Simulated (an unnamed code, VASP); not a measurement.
One calculation of LiY3, two programs

```
Li Y
1.0
     3.05359    1.76299    5.77893
    -3.05359    1.76299    5.77893
     0.00000   -3.52598    5.77893
Li Y
2 6
Direct
  0.83323 0.83323 0.83323
  0.16677 0.16677 0.16677
  0.76869 0.06912 0.41867
  0.93088 0.58133 0.23131
  0.58133 0.23131 0.93088
  0.23131 0.93088 0.58133
  0.41867 0.76869 0.06912
  0.06912 0.41867 0.76869
```

Change from the starting cell: species swapped into the YI3 type (R-3, No. 148).

Alike in both runs: task relaxation of cell and atoms; functional PBE; k mesh 3 × 3 × 3; occupations gaussian, width 0.1 eV; no spin polarisation.

```csv
,VASP,unnamed code
version,VASP 6.6.1,unnamed code
potentials or method,"VASP PAW PBE potentials, release 64 (Li_sv, Y_sv), cutoff 600 eV","scalar-relativistic, plane waves, PAW"
valence electrons in the cell,72,72
```

```tsv
	VASP	unnamed code	unnamed code less VASP
gap on the k mesh at the Fermi level, each at its own relaxed structure (eV)	none	none	-
relaxed volume (Å³/atom)	32.01	33.30	+1.292
relaxed length of the cell vector where the two differ most in proportion (Å)	8.597	8.902	+0.3047
```

A gap of «none» marks a metal or a gap that the smearing closes.

The k mesh is coarse, so the values compare programs but aren't converged. Noted on VASP's run: the cutoff is under 1.25 times that of the potentials, so the pressure is a little rough; the volume moved by over 15 %.

Run times:

- unnamed code: 125 s of wall time on 1 thread of an Intel Xeon Platinum 8259CL (Skylake/Cascade Lake), started by `dft run input.yaml --threads 1 --pin off --max-ram 2560MiB --backend cpu --events-out ev --progress --plain --runs-dir out`.

Each run was timed once on a host shared with other jobs, which can slow it. The unnamed code's time covers its whole relaxation, of 16 steps. The unnamed code was a development build. These times show the scale of the cost.
